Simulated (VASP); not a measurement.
# Si (P6_3/mmc) in VASP: notebook

Runs on Si. Level: r2SCAN. Tasks: single point.

Program: VASP 6.6.1. These are calculated values, not measurements. Logs are shortened: lines on timing, memory, paths and dates and some standing lists are left out, and cuts for length are marked.

**1. The cell of the first run**

Symmetry: P6_3/mmc, No. 194, hexagonal system. The conventional cell has a = 3.838 Å, b = 3.838 Å, c = 6.278 Å, α = 90.00°, β = 90.00°, γ = 120.00°. Si (site symmetry 3m) has 4 Si at 2.35 to 2.36 Å within 3.1 Å.

This isn't the form of Si at room conditions, which is diamond.

**2. Single point, r2SCAN**

POSCAR reads:

```
Si
1.0
    3.8377119563      0.0000000000      0.0000000000
   -1.9188559781      3.3235560465      0.0000000000
    0.0000000000      0.0000000000      6.2781347470
Si
4
Direct
    0.3333333333      0.6666666667     -0.0006364393
    0.6666666667      0.3333333333      0.4993635607
    0.3333333333      0.6666666667      0.3746364393
    0.6666666667      0.3333333333      0.8746364393
```

INCAR.step1 reads:

```
SYSTEM = Si
ALGO = Normal ; EDIFF = 1E-5
ENCUT = 550 ; GGA = PE
GGA_COMPAT = .FALSE. ; ISMEAR = 0
LASPH = .TRUE. ; LCHARG = .FALSE.
LREAL = .FALSE. ; LWAVE = .TRUE.
NBANDS = 16 ; NELM = 120
PREC = Accurate ; SIGMA = 0.01
```

INCAR.step2 reads:

```
SYSTEM = Si
ALGO = Normal ; EDIFF = 1E-6
ENCUT = 550 ; GGA_COMPAT = .FALSE.
ISIF = 2 ; ISMEAR = 0
ISTART = 1 ; LASPH = .TRUE.
LCHARG = .FALSE. ; LMIXTAU = .TRUE.
LREAL = .FALSE. ; LWAVE = .FALSE.
METAGGA = R2SCAN ; NBANDS = 16
NELM = 120 ; PREC = Accurate
SIGMA = 0.01
```

KPOINTS reads:

```
k-points
0
G
  9 9 4
  0 0 0
```

Potentials or basis: VASP PAW PBE potentials, release 64 (Si).

On the command line:

```bash
cat potpaw_PBE.64/Si/POTCAR > POTCAR
cp INCAR.step1 INCAR
mpirun -np 1 vasp_std > vasp.out
cp INCAR.step2 INCAR
mpirun -np 1 vasp_std > vasp.out
```

OUTCAR:

```text
SYSTEM = Si
   EDIFF = 1E-6
   ENCUT = 550
   ISIF = 2
   ISMEAR = 0
   ISTART = 1
   LASPH = .TRUE.
   LREAL = .FALSE.
   METAGGA = R2SCAN
   NELM = 120
   PREC = Accurate

 ion  position               nearest neighbor table
   1  0.333  0.667  0.999-   4 2.35   4 2.35   4 2.35   3 2.36
   2  0.667  0.333  0.499-   3 2.35   3 2.35   3 2.35   4 2.36
   3  0.333  0.667  0.375-   2 2.35   2 2.35   2 2.35   1 2.36
   4  0.667  0.333  0.875-   1 2.35   1 2.35   1 2.35   2 2.36

  LATTYP: Found a hexagonal cell.
 ALAT       =     3.8377119563
 C/A-ratio  =     1.6359056694

  Lattice vectors:

 A1 = (   3.8377119563,   0.0000000000,   0.0000000000)
 A2 = (  -1.9188559781,   3.3235560465,   0.0000000000)
 A3 = (   0.0000000000,   0.0000000000,   6.2781347470)

Analysis of symmetry for initial positions (statically):
=====================================================================
 Subroutine PRICEL returns:
 Original cell was already a primitive cell.

 Routine SETGRP: Setting up the symmetry group for a
 hexagonal supercell.

 Subroutine GETGRP returns: Found 24 space group operations
 (whereof  6 operations were pure point group operations)
 out of a pool of 24 trial point group operations.

The static configuration has the point symmetry C_3v.
 The point group associated with its full space group is D_6h.

Analysis of symmetry for dynamics (positions and initial velocities):
=====================================================================
 Subroutine PRICEL returns:
 Original cell was already a primitive cell.

 Routine SETGRP: Setting up the symmetry group for a
 hexagonal supercell.

 Subroutine GETGRP returns: Found 24 space group operations
 (whereof  6 operations were pure point group operations)
 out of a pool of 24 trial point group operations.

The dynamic configuration has the point symmetry C_3v.
 The point group associated with its full space group is D_6h.

 Subroutine INISYM returns: Found 24 space group operations
 (whereof  6 operations are pure point group operations),
 and found     1 'primitive' translations

----------------------------------------------------------------------------------------

                                     Primitive cell

  volume of cell :      80.0767

  direct lattice vectors                    reciprocal lattice vectors
     3.837711956  0.000000000  0.000000000     0.260571927  0.150441272  0.000000000
    -1.918855978  3.323556046  0.000000000     0.000000000  0.300882544  0.000000000
     0.000000000  0.000000000  6.278134747     0.000000000  0.000000000  0.159282978

  length of vectors
     3.837711956  3.837711956  6.278134747     0.300882544  0.300882544  0.159282978

  position of ions in fractional coordinates (direct lattice)
     0.333333333  0.666666667  0.999363561
     0.666666667  0.333333333  0.499363561
     0.333333333  0.666666667  0.374636439
     0.666666667  0.333333333  0.874636439

  ion indices of the primitive-cell ions
   primitive index   ion index
                 1           1
                 2           2
                 3           3
                 4           4

----------------------------------------------------------------------------------------

 KPOINTS: k-points

Automatic generation of k-mesh.
 Grid dimensions read from file:
 generate k-points for:    9    9    4

 Generating k-lattice:

  Cartesian coordinates                     Fractional coordinates (reciprocal lattice)
     0.028952436  0.016715697  0.000000000     0.111111111 -0.000000000  0.000000000
     0.000000000  0.033431394  0.000000000     0.000000000  0.111111111  0.000000000
     0.000000000  0.000000000  0.039820745     0.000000000  0.000000000  0.250000000

  Length of vectors
     0.033431394  0.033431394  0.039820745

  Shift w.r.t. Gamma in fractional coordinates (k-lattice)
     0.000000000  0.000000000  0.000000000

 Subroutine IBZKPT returns following result:
 ===========================================

 Found     36 irreducible k-points:

 Following reciprocal coordinates:
            Coordinates               Weight
  0.000000  0.000000  0.000000      1.000000
  0.111111 -0.000000  0.000000      6.000000
  0.222222 -0.000000  0.000000      6.000000
  0.333333 -0.000000  0.000000      6.000000
  0.444444 -0.000000  0.000000      6.000000
  0.111111  0.111111  0.000000      6.000000
[... 16 lines left out ...]
  0.333333  0.222222  0.250000     24.000000
  0.333333  0.333333  0.250000      4.000000
 [... further k-points ...]
   k-points           NKPTS =     36   k-points in BZ     NKDIM =     36   number of bands    NBANDS=     16
   number of dos      NEDOS =    301   number of ions     NIONS =      4
   total plane-waves  NPLWV =  43200
   dimension x,y,z NGX =    30 NGY =   30 NGZ =   48
   dimension x,y,z NGXF=    60 NGYF=   60 NGZF=   96
   ions per type =               4
   NGX,Y,Z   is equivalent  to a cutoff of  13.00, 13.00, 12.71 a.u.
   NGXF,Y,Z  is equivalent  to a cutoff of  25.99, 25.99, 25.42 a.u.
 SYSTEM =  Si
   PREC   = accura    normal or accurate (medium, high low for compatibility)
   ISTART =      1    job   : 0-new  1-cont  2-samecut
   ICHARG =      0    charge: 1-file 2-atom 10-const
   ISPIN  =      1    spin polarized calculation?
   LNONCOLLINEAR =      F non collinear calculations
   LSORBIT =      F    spin-orbit coupling
   LASPH  =      T    aspherical Exc in radial PAW
   ENCUT  =  550.0 eV  40.42 Ry    6.36 a.u.   7.34  7.34 12.01*2*pi/ulx,y,z
   NELM   =    120;   NELMIN=  2; NELMDL=  0     # of ELM steps
   EDIFF  = 0.1E-05   stopping-criterion for ELM
   LREAL  =      F    real-space projection
[... 7 lines left out ...]
   TEBEG  =    0.0;   TEEND  =   0.0 temperature during run
   PSTRESS=    0.0 pullay stress
   NELECT =      16.0000    total number of electrons
   NUPDOWN=      -1.0000    fix difference up-down
   EMIN   =  10.00;   EMAX   =-10.00  energy-range for DOS
   EFERMI =   0.00;   METHOD = LEGACY
   ISMEAR =     0;   SIGMA  =   0.01  broadening in eV -4-tet -1-fermi 0-gaus
   EFERMI_NEDOS =   21; number of points for ismear=-14 and -15
   IALGO  =     38    algorithm
   IMIX   =      4    mixing-type and parameters
     AMIX     =   0.40;   BMIX     =  1.00
     AMIX_MAG =   1.60;   BMIX_MAG =  1.00
  volume/ion in A,a.u.               =      20.02       135.10
  Fermi-wavevector in a.u.,A,eV,Ry     =   0.957075  1.808610 12.462846  0.915993
  Thomas-Fermi vector in A             =   2.086061
   LORBIT       =      0    0 simple, 1 ext, 2 COOP (PROOUT), +10 PAW based schemes
   METAGGA = R2SCAN    functional components
   LHFCALC =     F    Hartree Fock is set to
   AEXX    =    0.0000 exact exchange contribution
   IVDW    =     0    specifies the selected vdW correction
   LEPSILON=     F    determine dielectric tensor
   LRPA    =     F    only Hartree local field effects (RPA)
 non-spin polarized calculation
 Gauss-broadening in eV      SIGMA  =   0.01
  energy-cutoff  :      550.00
  volume of cell :       80.08
 maximum number of plane-waves:      2370
 NGX is ok and might be reduce to    30

 number of electron      16.0000000 magnetization

 Free energy of the ion-electron system (eV)
  ---------------------------------------------------
  ext. energy  EPLUGINS =         0.00000000
  ---------------------------------------------------
  free energy    TOTEN  =       -35.04324699 eV

  energy without entropy =      -35.04324699  energy(sigma->0) =      -35.04324699

 E-fermi :   6.0663     XC(G=0):  -9.8506

 val. band max:        5.9890079741   @ k =   0.0000   0.0000   0.0000
 cond. band min:       6.5976432157   @ k =   0.4444  -0.0000   0.0000
 fundamental gap:      0.6086352416
 Fermi energy:         6.0662861906

 k-point     1 :       0.0000    0.0000    0.0000
  band No.  band energies     occupation
      1      -6.8029      2.00000
      2      -4.3285      2.00000
      3      -1.5286      2.00000
      4       4.3247      2.00000
      5       4.3247      2.00000
      6       5.6990      2.00000
[... 8 lines left out ...]
     15      10.4593      0.00000
     16      12.2323      0.00000

 k-point     2 :       0.1111   -0.0000    0.0000
  band No.  band energies     occupation
      1      -6.6524      2.00000
      2      -4.1743      2.00000
      3      -1.4529      2.00000
      4       3.2432      2.00000
      5       4.0309      2.00000
      6       4.9845      2.00000
[... 8 lines left out ...]
     15      11.2895      0.00000
     16      11.4726      0.00000

 k-point     3 :       0.2222   -0.0000    0.0000
  band No.  band energies     occupation
      1      -6.2085      2.00000
      2      -3.7179      2.00000
      3      -1.3373      2.00000
      4       1.6636      2.00000
      5       3.2036      2.00000
      6       3.4744      2.00000
[... 8 lines left out ...]
     15      12.1492      0.00000
     16      12.4440      0.00000

 k-point     4 :       0.3333   -0.0000    0.0000
  band No.  band energies     occupation
      1      -5.5048      2.00000
      2      -2.9878      2.00000
      3      -1.7040      2.00000
      4       0.8630      2.00000
      5       1.4600      2.00000
      6       3.0053      2.00000
[... 8 lines left out ...]
     15      13.4733      0.00000
     16      13.5191      0.00000
[... 324 lines left out ...]
 k-point    22 :       0.2222    0.2222    0.2500
  band No.  band energies     occupation
      1      -4.8835      2.00000
      2      -3.3621      2.00000
      3      -1.3265      2.00000
      4       0.4375      2.00000
      5       1.7423      2.00000
      6       1.9128      2.00000
[... 8 lines left out ...]
     15      11.6174      0.00000
     16      13.8324      0.00000

 k-point    23 :       0.3333    0.2222    0.2500
  band No.  band energies     occupation
      1      -4.0842      2.00000
      2      -2.9549      2.00000
      3      -1.8233      2.00000
      4      -0.6178      2.00000
      5       1.1635      2.00000
      6       2.4411      2.00000
[... 8 lines left out ...]
     15      13.1444      0.00000
     16      13.7531      0.00000

 k-point    24 :       0.3333    0.3333    0.2500
  band No.  band energies     occupation
      1      -3.3630      2.00000
      2      -3.3630      2.00000
      3      -1.3106      2.00000
      4      -1.3106      2.00000
      5       0.7495      2.00000
      6       2.0753      2.00000
[... 8 lines left out ...]
     15      13.1989      0.00000
     16      13.2919      0.00000

 [... further k-points ...]

------------------------ aborting loop because EDIFF is reached ----------------------------------------

  FORCE on cell =-STRESS in cart. coord.  units (eV):
  Direction    XX          YY          ZZ          XY          YZ          ZX
  --------------------------------------------------------------------------------------
  -------------------------------------------------------------------------------------
  Total       -0.1137273     -0.1137273      0.9707614     -0.0000000      0.0000000     -0.0000000
  in kB       -2.2754610     -2.2754610     19.4230331     -0.0000000      0.0000000     -0.0000000
  external PRESSURE =       4.9573704 kB  Pullay stress =       0.0000000 kB

 VOLUME and BASIS-vectors are now :
 -----------------------------------------------------------------------------
  energy-cutoff  :      550.00
  volume of cell :       80.08
      direct lattice vectors                 reciprocal lattice vectors
     3.837711956  0.000000000  0.000000000     0.260571927  0.150441272  0.000000000
    -1.918855978  3.323556046  0.000000000     0.000000000  0.300882544  0.000000000
     0.000000000  0.000000000  6.278134747     0.000000000  0.000000000  0.159282978

 POSITION                                       TOTAL-FORCE (eV/Angst)
 -----------------------------------------------------------------------------------
     -0.00000      2.21570      6.27414         0.000000     -0.000000     -0.001752
      1.91886      1.10785      3.13507        -0.000000      0.000000     -0.001752
     -0.00000      2.21570      2.35202         0.000000      0.000000      0.001752
      1.91886      1.10785      5.49109         0.000000      0.000000      0.001752
 -----------------------------------------------------------------------------------
    total drift:                               -0.000000      0.000000      0.000390

  FREE ENERGIE OF THE ION-ELECTRON SYSTEM (eV)
  ---------------------------------------------------
  free  energy   TOTEN  =       -35.0432469874 eV

  energy  without entropy=      -35.0432469874  energy(sigma->0) =      -35.04324699
```

It took 2.1 min on 1 thread of Intel Xeon 8481C, shared host; peak memory 0.21 GiB.

What came out:

| Item | Value |
| --- | --- |
| Free energy | -35.0432 eV |
| Pressure | 0.5 GPa |
| Band gap on the k mesh | 0.61 eV (least direct gap 1.28 eV) |

Levels at points of the mesh, in eV from the valence-band top:
| k point | band 5 | band 6 | band 7 | band 8 | band 9 | band 10 | band 11 | band 12 |
| --- | --- | --- | --- | --- | --- | --- | --- | --- |
| (0.00, 0.00, 0.00) | -1.66 | -0.29 | 0.00 | 0.00 | 1.28 | 2.14 | 2.14 | 2.76 |
| (0.00, 0.00, 0.50) | -1.02 | -1.02 | -1.02 | -1.02 | 2.09 | 2.09 | 3.19 | 3.19 |

Caveat: the PAW data sets were made with another functional, which shifts forces and pressure a little.

[end of part 1 of 2]
